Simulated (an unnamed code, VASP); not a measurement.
## One calculation of BaS, two programs

File INCAR:

```
SYSTEM = BaS
  PREC = Accurate
  ENCUT = 520
  EDIFF = 1E-6
  ISMEAR = -1
  SIGMA = 0.02
  LREAL = .False.
  LASPH = .True.
  NELM = 80
  ALGO = Normal
  ISIF = 2
  LWAVE = .False.
  LCHARG = .False.
  GGA = PE
  NBANDS = 15
```

The input KPOINTS:

```
regular mesh
0
Gamma
  6 6 6
  0 0 0
```

POSCAR

```
BaS
1.0
    3.9299855979      0.0000000000      0.0000000000
    0.0000000000      3.9299855979      0.0000000000
    0.0000000000      0.0000000000      3.9299855979
Ba S
1 1
Direct
    0.0000000000      0.0000000000      0.0000000000
    0.5000000000      0.5000000000      0.5000000000
```

Input for the unnamed code:

```yaml
crystal:
  lattice:
    - [3.9299855979, 0.0, 0.0]
    - [0.0, 3.9299855979, 0.0]
    - [0.0, 0.0, 3.9299855979]
  atoms:
    - { symbol: Ba, position: [0.0, 0.0, 0.0] }
    - { symbol: S, position: [0.5, 0.5, 0.5] }
kpoints:
  mp_grid: { grid: [6, 6, 6] }
  band_path:
    path:
      - [0.0, 0.0, 0.0]
      - [0.0, 0.5, 0.0]
      - [0.5, 0.5, 0.0]
      - [0.5, 0.5, 0.5]
      - [0.0, 0.5, 0.5]
    npoints: 1
hamiltonian:
  xc: pbe
scf:
  occupations: { method: fermi_dirac, width: 0.02 }
  n_extra_bands: 4
output:
  forces: true
  stress: true
  eigenvalues: true
  write_density: true
  write_potential: true
  elf: true
  volumetric_format: npy
```

Change from the starting cell: hydrostatic strain +2.5%.

Alike in both runs: task single point; functional PBE; k mesh 6 × 6 × 6; occupations fermi-dirac, width 0.02 eV; no spin polarisation.

|  | VASP | unnamed code |
| --- | --- | --- |
| version | VASP 6.6.1 | unnamed code |
| potentials or method | VASP PAW PBE potentials, release 64 (Ba_sv, S) | plane waves, PAW |
| plane-wave cutoff (eV) | 520 | 420 |
| valence electrons in the cell | 16 | 16 |

```csv
,VASP,unnamed code,unnamed code less VASP
gap on the k mesh at the Fermi level (eV),1.54,1.65,+0.107
pressure (GPa),-2.0,-2.7,-0.68
```

Neither program's run includes spin-orbit coupling.

Cost of the runs:

|  | unnamed code | VASP |
| --- | --- | --- |
| wall time | 1.8 s | not given |
| run on | 4 threads | 1 core |
| processor | not recorded | Intel Xeon 6975P-C (Granite Rapids) |
| launch command | `dft run input.yaml --threads 4 --pin off --max-ram 3686MiB --backend cpu --events-out ev --progress --plain --runs-dir out` | `mpirun -np 1 vasp_std > vasp.out` |

Each time is that of a single run on a host shared with other jobs, which can slow it. A time includes anything else that the run computed. The unnamed code was a development build.
